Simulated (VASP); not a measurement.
# Al32H (a cell with a defect): single point with PBEsol

Al32H (a cell with a defect):

```
CELL_PARAMETERS angstrom
8.10000 0.00000 0.00000
0.00000 8.10000 0.00000
0.00000 0.00000 8.10000
ATOMIC_POSITIONS crystal
Al 0.49978 0.00024 0.00022
Al 0.75004 0.25000 0.99870
Al 0.75006 0.99865 0.25003
Al 0.00032 0.00029 0.00024
Al 0.24988 0.25000 0.99410
Al 0.49978 0.49976 0.00021
Al 0.75002 0.75000 0.99911
Al 0.24989 0.99445 0.25012
Al 0.50586 0.25000 0.25013
Al 0.75006 0.50135 0.25003
Al 0.49975 0.00029 0.49968
Al 0.75007 0.25000 0.50138
Al 0.75002 0.99911 0.74998
Al 0.00032 0.49972 0.00024
Al 0.24997 0.75000 0.99871
Al 0.99466 0.25000 0.25011
Al 0.24989 0.50557 0.25012
Al 0.50130 0.75000 0.25003
Al 0.00033 0.00028 0.49967
Al 0.24990 0.25000 0.50532
Al 0.49975 0.49971 0.49968
Al 0.75001 0.75000 0.50090
Al 0.24997 0.99865 0.74994
Al 0.50131 0.25000 0.74995
Al 0.75002 0.50089 0.74998
Al 0.99863 0.75000 0.25002
Al 0.00033 0.49972 0.49967
Al 0.24998 0.75000 0.50137
Al 0.99862 0.25000 0.74993
Al 0.24997 0.50135 0.74994
Al 0.50089 0.75000 0.74997
Al 0.99910 0.75000 0.74998
H 0.25387 0.25013 0.24575
```

| Quantity | Value |
| --- | --- |
| Program | VASP 6.6.1 |
| Task | single point |
| Functional | PBEsol |
| Potentials or basis | VASP PAW PBE potentials, release 64 (Al, H) |
| Cutoff | 400 eV |
| k mesh | 3 × 3 × 3 |
| Occupations | fermi-dirac, width 0.15 eV |
| Spin | no spin polarisation |
| Dipole correction | no |
| Further INCAR settings | LREAL = Auto; ALGO = Normal; EDIFF = 1e-06; NBANDS = 70 |

| Property | Result |
| --- | --- |
| Pressure | -1.4 GPa |
| Largest force | 0.019 eV/Å |
| Band gap on the k mesh | zero (an odd number of electrons rules out a gap without spin polarisation) |

Forces in eV/Å, atoms in the order of the input:
```
Al  -0.001  0.001  0.001
Al   0.000  0.000 -0.003
Al   0.000 -0.003  0.000
Al   0.000  0.001  0.001
Al   0.001  0.000 -0.002
Al  -0.001 -0.001  0.001
Al   0.000  0.000 -0.002
Al   0.001  0.005 -0.002
Al   0.001  0.000 -0.001
Al   0.000  0.003  0.000
Al  -0.001  0.001  0.000
Al   0.000  0.000  0.003
Al   0.000 -0.002  0.000
Al   0.000 -0.001  0.001
Al   0.000  0.000 -0.003
Al   0.009  0.000 -0.001
Al   0.001 -0.005 -0.002
Al   0.003  0.000  0.000
Al   0.001  0.001  0.000
Al   0.001  0.000 -0.009
Al  -0.001 -0.001  0.000
Al   0.000  0.000  0.002
Al   0.000 -0.003  0.000
Al   0.003  0.000  0.000
Al   0.000  0.002  0.000
Al  -0.003  0.000  0.000
Al   0.001 -0.001  0.000
Al   0.000  0.000  0.003
Al  -0.003  0.000  0.000
Al   0.000  0.003  0.000
Al   0.002  0.000  0.000
Al  -0.002  0.000  0.000
H   -0.013  0.000  0.014
```

Levels at points of the mesh, in eV from the Fermi level:
```
           k point  band 46  band 47  band 48  band 49  band 50  band 51
(0.00, 0.00, 0.00)    -0.74     0.18     0.18     0.23     0.23     0.23
```

Run time: 12 min on 1 thread of Oxide Virtual Turin-like Processor, on a shared host, peak memory 0.46 GiB.

Caveat: the PAW data sets were made with another functional, which shifts forces and pressure a little.
